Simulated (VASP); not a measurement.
# Co: single point with LDA

The system is Co.

```
CELL_PARAMETERS angstrom
2.41644 0.00000 0.00000
0.00000 2.41644 0.00000
0.00000 0.00000 3.41626
ATOMIC_POSITIONS crystal
Co 0.00000 0.00000 0.00000
Co 0.50000 0.50000 0.50000
```

This isn't the form of Co at room conditions, which is hcp.

```
Program                : VASP 6.6.1
Task                   : single point
Functional             : LDA
Potentials or basis    : VASP PAW LDA potentials, release 64 (Co_sv)
Cutoff                 : 690 eV
k mesh                 : 15 × 15 × 11
Occupations            : fermi-dirac, width 0.05 eV
Spin                   : collinear spin, ferromagnetic start
Starting moments       : [1.538, 1.538] μB
Dipole correction      : no
Further INCAR settings : ALGO = Normal; EDIFF = 1e-06; NBANDS = 28
```

* Pressure: 0.5 GPa
* Net moment: 2.99 μB per cell
* Site moments: Co +1.52 μB
* Valence electrons inside the program's atomic spheres: Co 15.14

Stress tensor (GPa, compression positive):
```
0.50 0.00 0.00
0.00 0.50 0.00
0.00 0.00 0.59
```

Levels at points of the mesh, in eV from the Fermi level:
Spin up:
```csv
k point,band 15,band 16,band 17,band 18,band 19,band 20,band 21,band 22,band 23,band 24
"(0.00, 0.00, 0.00)",-1.34,-1.34,-0.42,-0.09,-0.09,2.67,10.63,15.70,15.70,21.07
```
Spin down:
```tsv
k point	band 13	band 14	band 15	band 16	band 17	band 18	band 19	band 20
(0.00, 0.00, 0.00)	-1.31	-1.31	0.23	0.23	1.23	1.49	1.49	2.89
```

Run time: 3.4 min on 1 thread of Intel(R) Xeon(R) 6975P-C (Granite Rapids), with other jobs on the host, peak memory 0.32 GiB.
